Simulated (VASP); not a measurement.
# Sn8O15 (a cell with a defect) in VASP: notebook

The runs below take Sn8O15 (a cell with a defect) through single point, with LDA, r2SCAN, PBE.

Everything below comes from runs of VASP 6.6.1. Logs are shortened: lines on timing, memory, paths and dates and some standing lists are left out, and cuts for length are marked.

### 1 The cell of the first run

The cell holds a defect, 23 atoms: a = 6.827 Å, b = 6.827 Å, c = 6.476 Å, α = 90.00°, β = 90.00°, γ = 90.00°.

### 2 Single point, LDA

INCAR

```
SYSTEM = Sn8O15
PREC = Accurate
ENCUT = 520
EDIFF = 1E-6
ISMEAR = -1
SIGMA = 0.01
LREAL = .False.
LASPH = .True.
NELM = 120
ALGO = Normal
ISIF = 2
LWAVE = .False.
LCHARG = .False.
NELECT = 200.0
NBANDS = 118
GGA_COMPAT = .False.
```

KPOINTS

```
Automatic mesh
0
Gamma
  1 1 1
  0.25 0.25 0.25
```

POSCAR

```
Sn8O15
1.0
    4.8274600300      4.8274600300      0.0000000000
   -4.8274600300      4.8274600300      0.0000000000
    0.0000000000      0.0000000000      6.4759066800
Sn O
8 15
Direct
   -0.0175278300      0.4994388500      0.2319652700
    0.5006045500     -0.0010980800      0.2523633700
    0.0057932200     -0.0004611000      0.0004911300
    0.4831139500      0.4989189300      0.0006251900
   -0.0190594800      0.4999354200      0.7686745300
    0.5015416300     -0.0005209800      0.7492173400
    0.0031142900     -0.0009954300      0.5008957100
    0.5326958200      0.4997975900      0.5009056500
    0.0125763100      0.7995581800      0.2529276200
    0.4933248700      0.3104229300      0.2580408000
    0.0040108800      0.1991172500      0.2535644000
    0.4835708300      0.6876909200      0.2580357800
    0.3106900500      0.0033040900      0.0004015900
    0.7868571000      0.5040486600      0.0009900300
    0.1829525800      0.4953076800     -0.0003217700
    0.6978282600     -0.0041341900      0.0014329700
    0.0115091900      0.8000308300      0.7481457900
    0.4951734300      0.3102235600      0.7442570000
    0.0038500800      0.1991832500      0.7482725800
    0.4889174900      0.6882406000      0.7437626900
    0.3075042500      0.0044517300      0.5010156300
    0.8348184900      0.5029260500      0.4999419000
    0.6972309600     -0.0057718700      0.5002971700
```

Potentials or basis: VASP PAW LDA potentials, release 64 (Sn_d, O).

Run with:

```bash
cat potpaw_LDA.64/Sn_d/POTCAR potpaw_LDA.64/O/POTCAR > POTCAR
mpirun -np 1 vasp_std > vasp.out
```

OUTCAR:

```text
SYSTEM = Sn8O15
   PREC = Accurate
   ENCUT = 520
   EDIFF = 1E-6
   ISMEAR = -1
   LREAL = .False.
   LASPH = .True.
   NELM = 120
   ISIF = 2
   NELECT = 200.0

 ion  position               nearest neighbor table
   1  0.982  0.499  0.232-  14 2.01  22 2.01  15 2.03  11 2.06   9 2.06   5 3.00   5 3.48   8 3.53
                             4 3.72   3 3.73   4 3.73   3 3.73
   2  0.501  0.999  0.252-  21 2.08  13 2.08  23 2.09  16 2.11  10 2.13  12 2.13   6 3.22   6 3.26
                             3 3.75
   3  0.006  1.000  0.000-  13 2.08  16 2.10  19 2.13  17 2.13   9 2.13  11 2.13   7 3.24   7 3.24
                             5 3.73   1 3.73   1 3.73   5 3.74   2 3.75   6 3.76
   4  0.483  0.499  0.001-  15 2.05  14 2.07  18 2.10  20 2.11  12 2.11  10 2.11   8 3.25   8 3.26
                             5 3.72   1 3.72   1 3.73   5 3.74
   5  0.981  0.500  0.769-  14 2.00  22 2.01  15 2.03  19 2.06  17 2.06   1 3.00   1 3.48   8 3.52
                             4 3.72   3 3.73   3 3.74   4 3.74
   6  0.502  0.999  0.749-  21 2.08  13 2.08  23 2.09  16 2.11  18 2.12  20 2.13   2 3.22   2 3.26
                             3 3.76
   7  0.003  0.999  0.501-  21 2.08  23 2.09  17 2.10  11 2.11  19 2.11   9 2.11   3 3.24   3 3.24

   8  0.533  0.500  0.501-  10 2.05  20 2.05  18 2.06  12 2.06  22 2.06   4 3.25   4 3.26   5 3.52
                             1 3.53
   9  0.013  0.800  0.253-   1 2.06   7 2.11   3 2.13
  10  0.493  0.310  0.258-   8 2.05   4 2.11   2 2.13
  11  0.004  0.199  0.254-   1 2.06   7 2.11   3 2.13
  12  0.484  0.688  0.258-   8 2.06   4 2.11   2 2.13
  13  0.311  0.003  0.000-   3 2.08   2 2.08   6 2.08
  14  0.787  0.504  0.001-   5 2.00   1 2.01   4 2.07
  15  0.183  0.495  1.000-   1 2.03   5 2.03   4 2.05
  16  0.698  0.996  0.001-   3 2.10   2 2.11   6 2.11
  17  0.012  0.800  0.748-   5 2.06   7 2.10   3 2.13
  18  0.495  0.310  0.744-   8 2.06   4 2.10   6 2.12
  19  0.004  0.199  0.748-   5 2.06   7 2.11   3 2.13
  20  0.489  0.688  0.744-   8 2.05   4 2.11   6 2.13
  21  0.308  0.004  0.501-   7 2.08   2 2.08   6 2.08
  22  0.835  0.503  0.500-   5 2.01   1 2.01   8 2.06
  23  0.697  0.994  0.500-   7 2.09   2 2.09   6 2.09

  LATTYP: Found a simple tetragonal cell.
 ALAT       =     6.8270594462
 C/A-ratio  =     0.9485645659

  Lattice vectors:

 A1 = (   4.8274600300,   4.8274600300,   0.0000000000)
 A2 = (  -4.8274600300,   4.8274600300,   0.0000000000)
 A3 = (   0.0000000000,   0.0000000000,   6.4759066800)

Analysis of symmetry for initial positions (statically):
=====================================================================
 Subroutine PRICEL returns:
 Original cell was already a primitive cell.

 Routine SETGRP: Setting up the symmetry group for a
 simple tetragonal supercell.

 Subroutine GETGRP returns: Found  1 space group operations
 (whereof  1 operations were pure point group operations)
 out of a pool of 16 trial point group operations.

The static configuration has the point symmetry C_1 .

Analysis of symmetry for dynamics (positions and initial velocities):
=====================================================================
 Subroutine PRICEL returns:
 Original cell was already a primitive cell.

 Routine SETGRP: Setting up the symmetry group for a
 simple tetragonal supercell.

 Subroutine GETGRP returns: Found  1 space group operations
 (whereof  1 operations were pure point group operations)
 out of a pool of 16 trial point group operations.

The dynamic configuration has the point symmetry C_1 .

 Subroutine INISYM returns: Found  1 space group operations
 (whereof  1 operations are pure point group operations),
 and found     1 'primitive' translations

----------------------------------------------------------------------------------------

                                     Primitive cell

  volume of cell :     301.8339

  direct lattice vectors                    reciprocal lattice vectors
     4.827460030  4.827460030  0.000000000     0.103574136  0.103574136  0.000000000
    -4.827460030  4.827460030  0.000000000    -0.103574136  0.103574136  0.000000000
     0.000000000  0.000000000  6.475906680     0.000000000  0.000000000  0.154418532

  length of vectors
     6.827059446  6.827059446  6.475906680     0.146475947  0.146475947  0.154418532

  position of ions in fractional coordinates (direct lattice)
     0.982472170  0.499438850  0.231965270
     0.500604550  0.998901920  0.252363370
     0.005793220  0.999538900  0.000491130
     0.483113950  0.498918930  0.000625190
     0.980940520  0.499935420  0.768674530
     0.501541630  0.999479020  0.749217340
[... 15 lines left out ...]
     0.834818490  0.502926050  0.499941900
     0.697230960  0.994228130  0.500297170

  ion indices of the primitive-cell ions
   primitive index   ion index
                 1           1
                 2           2
                 3           3
                 4           4
[... 67 lines left out ...]
   NELECT =     200.0000    total number of electrons
   NUPDOWN=      -1.0000    fix difference up-down
   EMIN   =  10.00;   EMAX   =-10.00  energy-range for DOS
   EFERMI =   0.00;   METHOD = LEGACY
   ISMEAR =    -1;   SIGMA  =   0.01  broadening in eV -4-tet -1-fermi 0-gaus
   EFERMI_NEDOS =   21; number of points for ismear=-14 and -15
   IALGO  =     38    algorithm
   IMIX   =      4    mixing-type and parameters
     AMIX     =   0.40;   BMIX     =  1.00
     AMIX_MAG =   1.60;   BMIX_MAG =  1.00
  volume/ion in A,a.u.               =      13.12        88.56
  Fermi-wavevector in a.u.,A,eV,Ry     =   1.427235  2.697083 27.715067  2.037000
  Thomas-Fermi vector in A             =   2.547426
   LORBIT       =      0    0 simple, 1 ext, 2 COOP (PROOUT), +10 PAW based schemes
   GGA     = CA    functional components
   LHFCALC =     F    Hartree Fock is set to
   AEXX    =    0.0000 exact exchange contribution
   IVDW    =     0    specifies the selected vdW correction
   LEPSILON=     F    determine dielectric tensor
   LRPA    =     F    only Hartree local field effects (RPA)
 non-spin polarized calculation
  energy-cutoff  :      520.00
  volume of cell :      301.83
 maximum number of plane-waves:      8114
 NGX is ok and might be reduce to    50
   NGX = 25   NGY = 25   NGZ = 25

 number of electron     200.0000022 magnetization

 Free energy of the ion-electron system (eV)
  ---------------------------------------------------
  ext. energy  EPLUGINS =         0.00000000
  ---------------------------------------------------
  free energy    TOTEN  =      -171.77943525 eV

  energy without entropy =     -171.77943525  energy(sigma->0) =     -171.77943525

 E-fermi :   5.0525     XC(G=0): -11.2388

 val. band max:        4.7921031089   @ k =  -0.2500   0.2500   0.2500
 cond. band min:       6.6447204664   @ k =   0.2500  -0.2500   0.2500
 fundamental gap:      1.8526173575
 Fermi energy:         5.0525209793

 k-point     1 :       0.2500    0.2500    0.2500
  band No.  band energies     occupation
      1     -16.3728      2.00000
      2     -16.1081      2.00000
      3     -15.8081      2.00000
      4     -15.7151      2.00000
      5     -15.7061      2.00000
      6     -15.5898      2.00000
[... 104 lines left out ...]
    111      11.8056      0.00000
    112      12.1383      0.00000

 k-point     2 :      -0.2500    0.2500    0.2500
  band No.  band energies     occupation
      1     -16.3725      2.00000
      2     -16.1087      2.00000
      3     -15.8074      2.00000
      4     -15.7155      2.00000
      5     -15.7059      2.00000
      6     -15.5906      2.00000
[... 104 lines left out ...]
    111      11.7758      0.00000
    112      12.1773      0.00000

 k-point     3 :      -0.2500   -0.2500    0.2500
  band No.  band energies     occupation
      1     -16.3725      2.00000
      2     -16.1086      2.00000
      3     -15.8070      2.00000
      4     -15.7166      2.00000
      5     -15.7058      2.00000
      6     -15.5908      2.00000
[... 104 lines left out ...]
    111      11.7979      0.00000
    112      12.1368      0.00000

 k-point     4 :       0.2500   -0.2500    0.2500
  band No.  band energies     occupation
      1     -16.3728      2.00000
      2     -16.1080      2.00000
      3     -15.8078      2.00000
      4     -15.7161      2.00000
      5     -15.7059      2.00000
      6     -15.5900      2.00000
[... 104 lines left out ...]
    111      11.7786      0.00000
    112      12.1790      0.00000
 [bands above 112 left out]

------------------------ aborting loop because EDIFF is reached ----------------------------------------

  FORCE on cell =-STRESS in cart. coord.  units (eV):
  Direction    XX          YY          ZZ          XY          YZ          ZX
  --------------------------------------------------------------------------------------
  -------------------------------------------------------------------------------------
  Total      -41.7069171    -41.3246091    -36.4808690      5.8693559      0.0363605      0.0074110
  in kB     -221.3862888   -219.3569432   -193.6456772     31.1553816      0.1930069      0.0393388
  external PRESSURE =    -211.4629697 kB  Pullay stress =       0.0000000 kB

 VOLUME and BASIS-vectors are now :
 -----------------------------------------------------------------------------
  energy-cutoff  :      520.00
  volume of cell :      301.83
      direct lattice vectors                 reciprocal lattice vectors
     4.827460030  4.827460030  0.000000000     0.103574136  0.103574136  0.000000000
    -4.827460030  4.827460030  0.000000000    -0.103574136  0.103574136  0.000000000
     0.000000000  0.000000000  6.475906680     0.000000000  0.000000000  0.154418532

 POSITION                                       TOTAL-FORCE (eV/Angst)
 -----------------------------------------------------------------------------------
      2.33182      7.15387      1.50219        -0.149750     -0.103303     -0.174692
     -2.40551      7.23881      1.63428        -0.036279     -0.016178      0.019265
     -4.79727      4.85320      0.00318         0.021978      0.023410      0.052522
     -0.07630      4.74072      0.00405         0.014105      0.024287      0.045626
      2.32203      7.14887      4.97786        -0.123565     -0.124792      0.198893
     -2.40377      7.24612      4.85186        -0.009255     -0.042103     -0.017606
[... 15 lines left out ...]
      1.60220      6.45791      3.23758         0.048708      0.023563      0.018766
     -1.43374      8.16545      3.23988        -0.085283     -0.040298      0.014753
 -----------------------------------------------------------------------------------
    total drift:                               -0.001452     -0.000706     -0.000688

  FREE ENERGIE OF THE ION-ELECTRON SYSTEM (eV)
  ---------------------------------------------------
  free  energy   TOTEN  =      -171.7794352522 eV

  energy  without entropy=     -171.7794352522  energy(sigma->0) =     -171.77943525
```

Wall time 5.3 min (1 thread of Intel Xeon 8481C, shared host); peak memory 0.33 GiB.

Results:

```yaml
Free_energy: -171.7794 eV
Largest_force: 0.265 eV/Å
```

Forces in eV/Å, atoms in the order of the input:
```
Sn  -0.150 -0.103 -0.175
Sn  -0.036 -0.016  0.019
Sn   0.022  0.023  0.053
Sn   0.014  0.024  0.046
Sn  -0.124 -0.125  0.199
Sn  -0.009 -0.042 -0.018
Sn   0.009  0.018 -0.050
Sn   0.137  0.146 -0.046
O   -0.134  0.012 -0.015
O   -0.021  0.093 -0.030
O    0.078 -0.067 -0.028
O    0.142  0.029  0.013
O    0.088  0.051  0.001
O    0.103  0.069  0.007
O   -0.093 -0.064 -0.015
O   -0.074 -0.044 -0.026
O   -0.094 -0.009  0.033
O   -0.064  0.106 -0.013
O    0.048 -0.069 -0.009
O    0.098 -0.051  0.006
O    0.097  0.035  0.015
O    0.049  0.024  0.019
O   -0.085 -0.040  0.015
```

Caveat: the cell carries a net charge on a neutralising background, which shifts energy and pressure; the cell is charged against a uniform background, so pressure and absolute levels hang on convention; spin-orbit coupling is left out, which moves the levels of the heavy elements.

### 3 Single point, r2SCAN

POSCAR

```
Sn8O15
1.0
    4.8274600300      4.8274600300      0.0000000000
   -4.8274600300      4.8274600300      0.0000000000
    0.0000000000      0.0000000000      6.4759066800
Sn O
8 15
Direct
   -0.0076376500      0.5009060900      0.2508100500
    0.4963693500      0.0012682900      0.2493853300
   -0.0047631200      0.0015676700     -0.0003134500
    0.4923101800      0.5012424100     -0.0003687300
   -0.0114288000      0.5023786600      0.7451896700
    0.4975733800      0.0010338900      0.7494415500
   -0.0028304600      0.0013007000      0.4997676800
    0.4949773200      0.5008430700      0.4995915200
   -0.0064693700      0.8081534500      0.2510979800
    0.4969933100      0.3073013400      0.2491403200
   -0.0054907300      0.1940482900      0.2511270600
    0.5006891300      0.6948956700      0.2503217400
    0.3025924600     -0.0014559400     -0.0013371600
    0.7985396000      0.5018384400     -0.0002633200
    0.1850006700      0.5010543100     -0.0028978700
    0.6891953000      0.0016394800      0.0000529200
   -0.0060727600      0.8095967300      0.7487513000
    0.5044933300      0.3072998400      0.7493457700
   -0.0078623800      0.1948155100      0.7477901600
    0.5047773000      0.6947205400      0.7489240300
    0.3035249000      0.0011963400      0.5000450200
    1.1922652700      0.5005789600      0.4986386100
    0.6898068600      0.0002735800      0.4990683500
```

INCAR.step1

```
PREC = Accurate ; ENCUT = 580
ISMEAR = -1 ; SIGMA = 0.01
LREAL = F ; LASPH = T
NELM = 120 ; NBANDS = 118
GGA = PE ; ALGO = Normal
EDIFF = 1E-5 ; LWAVE = T
LCHARG = F ; GGA_COMPAT = F
```

INCAR.step2

```
PREC = Accurate ; ENCUT = 580
EDIFF = 1E-6 ; ISMEAR = -1
SIGMA = 0.01 ; LREAL = F
LASPH = T ; NELM = 120
ALGO = Normal ; ISIF = 2
LWAVE = F ; LCHARG = F
METAGGA = R2SCAN ; LMIXTAU = T
NBANDS = 118 ; ISTART = 1
GGA_COMPAT = F
```

KPOINTS is that of step 2.

Potentials or basis: VASP PAW PBE potentials, release 64 (Sn_d, O).

Run with:

```bash
cat potpaw_PBE.64/Sn_d/POTCAR potpaw_PBE.64/O/POTCAR > POTCAR
cp INCAR.step1 INCAR
mpirun -np 1 vasp_std > vasp.out
cp INCAR.step2 INCAR
mpirun -np 1 vasp_std > vasp.out
```

Run time: 12 min. Hardware: 1 thread of Intel Xeon (Emerald Rapids), shared host; peak memory 0.49 GiB.

The run converged. Its results:

| Item | Value |
| --- | --- |
| Free energy | -327.8430 eV |
| Pressure | -5.3 GPa |
| Largest force | 0.140 eV/Å |
| Band gap on the k mesh | 2.10 eV |

Forces on the atoms (eV/Å):
```
Sn  -0.046  0.028 -0.016
Sn   0.044 -0.018  0.011
Sn  -0.020  0.001 -0.016
Sn   0.017  0.068 -0.049
Sn   0.048 -0.026 -0.017
Sn   0.029  0.011 -0.003
Sn  -0.030 -0.013  0.004
Sn  -0.034 -0.022 -0.003
O   -0.034  0.094 -0.034
O    0.046  0.010 -0.008
O    0.057 -0.040 -0.058
O   -0.028 -0.038 -0.070
O   -0.031  0.055  0.028
O    0.033  0.004  0.059
O    0.011  0.026  0.026
O   -0.006 -0.009  0.008
O    0.010  0.011 -0.014
O   -0.079 -0.113  0.022
O    0.117 -0.033  0.058
O   -0.100 -0.089  0.041
O    0.010  0.006 -0.010
O    0.030  0.073  0.067
O   -0.045  0.013 -0.026
```

Stress tensor (GPa, compression positive):
```
-4.64 -1.27 -0.07
-1.27 -4.62 -0.03
-0.07 -0.03 -6.71
```

Levels at points of the mesh, in eV from the valence-band top:
```tsv
k point	band 97	band 98	band 99	band 100	band 101	band 102	band 103	band 104	band 105	band 106
(0.25, 0.25, 0.25)	-1.97	-1.91	-1.88	-1.56	-0.01	2.10	2.55	3.15	4.09	4.48
```

Caveat: the PAW data sets were made with another functional, which shifts forces and pressure a little; spin-orbit coupling is left out, which moves the levels of the heavy elements.

### 4 Single point, PBE

INCAR

```
ALGO = Normal
EDIFF = 1E-6
ENCUT = 520
GGA = PE
GGA_COMPAT = False
ISIF = 2
ISMEAR = -1
LASPH = True
LCHARG = False
LREAL = False
LWAVE = False
NBANDS = 118
NELM = 120
PREC = Accurate
SIGMA = 0.01
```

KPOINTS

```
Automatic mesh
0
Gamma
  2 2 2
  0.5 0.5 0.5
```

POSCAR

```
Sn8O15
1.0
    4.8274600300      4.8274600300      0.0000000000
   -4.8274600300      4.8274600300      0.0000000000
    0.0000000000      0.0000000000      6.4759066800
Sn O
8 15
Direct
    0.0077514600      0.4994635800      0.2549170000
    0.4974172500      0.0007113000      0.2495635800
   -0.0002260500      0.0001416600     -0.0005939300
    0.5027082300      0.5006098500     -0.0006156100
    0.0011311600      0.5009329700      0.7493867500
    0.4986709900      0.0006389700      0.7496397100
   -0.0021900900      0.0006624500      0.4992161900
    0.4997245300      0.5009182900      0.4993418100
    0.0034329200      0.8071785500      0.2512508600
    0.4894439200      0.3070052700      0.2499380300
    0.0004744700      0.1921115600      0.2501496000
    0.4898876600      0.6944621600      0.2496403900
    0.3057595600      0.0001695200     -0.0011315600
    0.8099494300      0.5013293400      0.0032666500
    0.1965016900      0.4998797300     -0.0009923300
    0.6923929800      0.0029868600      0.0003902500
    0.0001541400      0.8077444600      0.7478539200
    0.4951944300      0.3069596800      0.7487791000
    0.0014625400      0.1937042900      0.7480724200
    0.4981036900      0.6945486100      0.7499023800
    0.3052012500      0.0019492000      0.5000270100
    0.8025253000      0.5010176800      0.5007932900
    0.6914590700      0.0005039800      0.4989640600
```

Run with:

```bash
cat potpaw_PBE.64/Sn_d/POTCAR potpaw_PBE.64/O/POTCAR > POTCAR
mpirun -np 1 vasp_std > vasp.out
```

Run time: 5.1 min. Hardware: 1 thread of Oxide Virtual Turin-like, shared host; peak memory 0.35 GiB.

It converged, with:

```yaml
Free_energy: -140.4664 eV
Pressure: 1.8 GPa
Largest_force: 0.115 eV/Å
Band_gap_on_the_k_mesh: 1.80 eV
```

Forces on the atoms (eV/Å):
```
Sn  -0.031  0.047  0.060
Sn  -0.012  0.006 -0.005
Sn   0.017 -0.016  0.009
Sn   0.024 -0.029  0.050
Sn   0.063 -0.001 -0.025
Sn  -0.020  0.024 -0.002
Sn   0.014 -0.014 -0.003
Sn  -0.022 -0.034  0.006
O   -0.023 -0.022 -0.014
O    0.055  0.032 -0.002
O   -0.058  0.087  0.048
O    0.011  0.071  0.016
O   -0.016 -0.013 -0.007
O    0.001 -0.025 -0.020
O   -0.014  0.009 -0.067
O    0.045 -0.019 -0.025
O    0.034  0.006  0.020
O   -0.018 -0.025  0.038
O   -0.010 -0.004 -0.001
O   -0.087 -0.041 -0.030
O    0.010 -0.045  0.029
O    0.025 -0.005 -0.079
O    0.011  0.013  0.005
```

Stress tensor (GPa, compression positive):
```
 1.97 -1.45 -0.11
-1.45  2.02 -0.07
-0.11 -0.07  1.40
```

Levels at points of the mesh, in eV from the valence-band top:
```
           k point  band 98  band 99  band 100  band 101  band 102  band 103  band 104  band 105
(0.25, 0.25, 0.25)    -1.63    -1.60     -1.28     -0.01      1.80      2.24      2.78      3.63
```

Caveat: spin-orbit coupling is left out, which moves the levels of the heavy elements.
